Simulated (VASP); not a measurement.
Write the native input for VASP 6.6.1 that does the following.

| Item | Value |
| --- | --- |
| Task | single point |
| Functional | PBE |
| Dispersion | D3(BJ) |
| Potentials or basis | VASP PAW PBE potentials, release 64 (F) |
| Cutoff | 520 eV |
| k mesh | 8 × 8 × 4 |
| Occupations | gaussian, width 0.05 eV |
| Spin | no spin polarisation |
| Dipole correction | no |
| Further INCAR settings | ALGO = Normal; EDIFF = 1e-06; NBANDS = 22 |

The structure of F lies in POSCAR:

```
F
1.0
    2.9439803403     -1.8711787315      0.3106868837
    2.9439803403      1.8711787315      0.3106868837
   -0.8733179571      0.0000000000      7.0481604674
F
4
Direct
    0.9138648456      0.5855481450      0.1105934036
    0.4144518550      0.0861351544      0.3894065964
    0.0861351544      0.4144518550      0.8894065964
    0.5855481450      0.9138648456      0.6105934036
```

This cell differs from its parent crystal: atoms shifted along a free coordinate.

These files were run (other wordings do the same):

INCAR

```
SYSTEM = F
PREC     = Accurate       ! precision mode
ENCUT    = 520            ! plane-wave cutoff, eV
EDIFF    = 1E-6           ! SCF threshold, eV
ISMEAR   = 0              ! smearing method
SIGMA    = 0.05           ! smearing width, eV
LREAL    = .FALSE.        ! projectors in reciprocal space
LASPH    = .TRUE.         ! aspherical terms in the spheres
NELM     = 100            ! most SCF steps
ALGO     = Normal         ! electronic algorithm
ISIF     = 2              ! what is computed and relaxed
LWAVE    = .FALSE.        ! write WAVECAR
LCHARG   = .FALSE.        ! write CHGCAR
GGA      = PE             ! functional
IVDW     = 12             ! dispersion correction
NBANDS   = 22             ! bands
```

KPOINTS

```
Automatic mesh
0
G
  8 8 4
  0 0 0
```

Potentials or basis: VASP PAW PBE potentials, release 64 (F).

Launch:

```console
$ cat potpaw_PBE.64/F/POTCAR > POTCAR
$ mpirun -np 1 vasp_std > vasp.out
```

It gave:

```json
{"Pressure": "-9.9 GPa", "Largest force": "3.539 eV/Å", "Band gap on the k mesh": "0.78 eV", "Dispersion energy per atom": "-0.026 eV"}
```

Caveat: the cell differs from its parent crystal (atoms shifted along a free coordinate); the stress differs along the axes, from -23 to -1 GPa; forces of over 1 eV/Å act on the atoms, so gaps and moduli don't describe the material at rest.

Wall time 48 s on 1 thread of Intel(R) Xeon(R) 6975P-C (Granite Rapids), on a shared host, peak memory 0.25 GiB.
